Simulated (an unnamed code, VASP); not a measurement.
# Bi in VASP and in the unnamed code

Contents of INCAR:

```
  PREC = Accurate
  ENCUT = 520
  EDIFF = 1E-7
  ISMEAR = -1
  SIGMA = 0.03
  LREAL = False
  LASPH = True
  NELM = 80
  ALGO = Normal
  ISIF = 2
  LWAVE = False
  LCHARG = True
  GGA = PE
  LELF = True
  LVHAR = True
  NBANDS = 22
```

Contents of KPOINTS:

```
regular mesh
0
Gamma
  9 9 3
```

The input POSCAR:

```
Bi
1.0
    4.5390002997      0.0000000000      0.0000000000
   -2.2695001499      3.9308895674      0.0000000000
    0.0000000000      0.0000000000     11.7107100000
Bi
2
Direct
    0.3333333333      0.6666666667      0.2500000000
    0.6666666667      0.3333333333      0.7500000000
```

Input for the unnamed code:

```yaml
crystal:
  lattice:
    - [4.5390002997, 0.0, 0.0]
    - [-2.2695001499, 3.9308895674, 0.0]
    - [0.0, 0.0, 11.71071]
  atoms:
    - { symbol: Bi, position: [0.3333333333, 0.6666666667, 0.25] }
    - { symbol: Bi, position: [0.6666666667, 0.3333333333, 0.75] }
kpoints:
  mp_grid: { grid: [9, 9, 3] }
  band_path:
    path:
      - [0.0, 0.0, 0.0]
      - [0.5, 0.0, 0.0]
      - [0.3333333333, 0.3333333333, 0.0]
      - [0.0, 0.0, 0.0]
      - [0.0, 0.0, 0.5]
      - [0.5, 0.0, 0.5]
      - [0.3333333333, 0.3333333333, 0.5]
      - [0.0, 0.0, 0.5]
      - [0.5, 0.0, 0.5]
    npoints: 5
scf:
  occupations: { method: fermi_dirac, width: 0.03 }
hamiltonian:
  xc: pbe
  pseudopotentials: { kind: all_electron, lapw: { basis_error: 0.0005 } }
output:
  forces: true
  stress: true
  eigenvalues: true
```

Change from the starting cell: zz strain of -1 %.

Alike in both runs: task single point; functional PBE; k mesh 9 × 9 × 3; occupations fermi-dirac, width 0.03 eV; no spin polarisation.

```csv
,VASP,unnamed code
version,VASP 6.6.1,unnamed code
potentials or method,"VASP PAW PBE potentials, release 64 (Bi_d), cutoff 520 eV","all-electron LAPW, scalar-relativistic"
```

|  | VASP | unnamed code | unnamed code less VASP |
| --- | --- | --- | --- |
| pressure (GPa) | -3.3 | -3.3 | +0.02 |
| traceless stress, the component that is largest in VASP (GPa) | 2.95 | 2.95 | -0.001 |

The unnamed code ran all-electron here, and VASP with PAW potentials.

Spin-orbit coupling is off throughout.

Time and hardware:

- unnamed code: 6.2 s of wall time on 1 thread of an Intel Xeon Platinum 8488C (Sapphire Rapids), started by `dft run input.yaml --threads 1 --pin off --max-ram 3072MiB --backend cpu --events-out ev --progress --plain --runs-dir out`.

Each run was timed once on a shared host, so it is rough. A run may also have computed things that aren't shown. The unnamed code was a development build.
